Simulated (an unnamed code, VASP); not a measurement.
InAs in VASP and in the unnamed code

```
In As
1.0
     4.73122    0.00000    0.00000
    -2.36561    4.09736    0.00000
     0.00000    0.00000    2.91089
In As
1 1
Direct
  0.00000 0.00000 0.00000
  0.66667 0.33333 0.00000
```

Alike in both runs: task single point; functional PBE-based screened hybrid with a share of 0.15 of exact exchange and HFSCREEN = 0.2; k mesh 4 × 4 × 5; occupations fermi-dirac, width 0.05 eV; no spin polarisation.

|  | VASP | unnamed code |
| --- | --- | --- |
| version | VASP 6.6.1 | unnamed code |
| potentials or method | VASP PAW PBE potentials, release 64 (In_d, As) | unnamed-code PAW |
| plane-wave cutoff (eV) | 520 | 420 |
| valence electrons in the cell | 18 | 28 |

```csv
,VASP,unnamed code,unnamed code less VASP
gap on the k mesh at the Fermi level (eV),none,none,-
pressure (GPa),0.9,1.0,+0.06
"traceless stress, the component that is largest in VASP (GPa)",-3.26,-3.30,-0.040
```

VASP's potentials were made for PBE, not for PBE-based screened hybrid. A gap of «none» marks a metal or a gap that the smearing closes. VASP's potentials hold 18 valence electrons a cell and the unnamed code's 28, so a difference there can come from the potentials and not from the codes.

The k mesh is coarse, so the values compare programs but aren't converged.

Time and hardware:

|  | VASP | unnamed code |
| --- | --- | --- |
| wall time | not given | 19 s |
| run on | 1 core | 2 threads |
| processor | virtual AMD Turin | AMD EPYC 7R13 (Zen 3) |
| GPUs | none | 1 NVIDIA H100 GPU |
| launch command | `mpirun -np 1 vasp_std > vasp.out` | not recorded |

Each time is that of a single run on a shared host, so it is rough. A run may also have computed things that aren't shown. The unnamed code was a development build. These times show the scale of the cost.
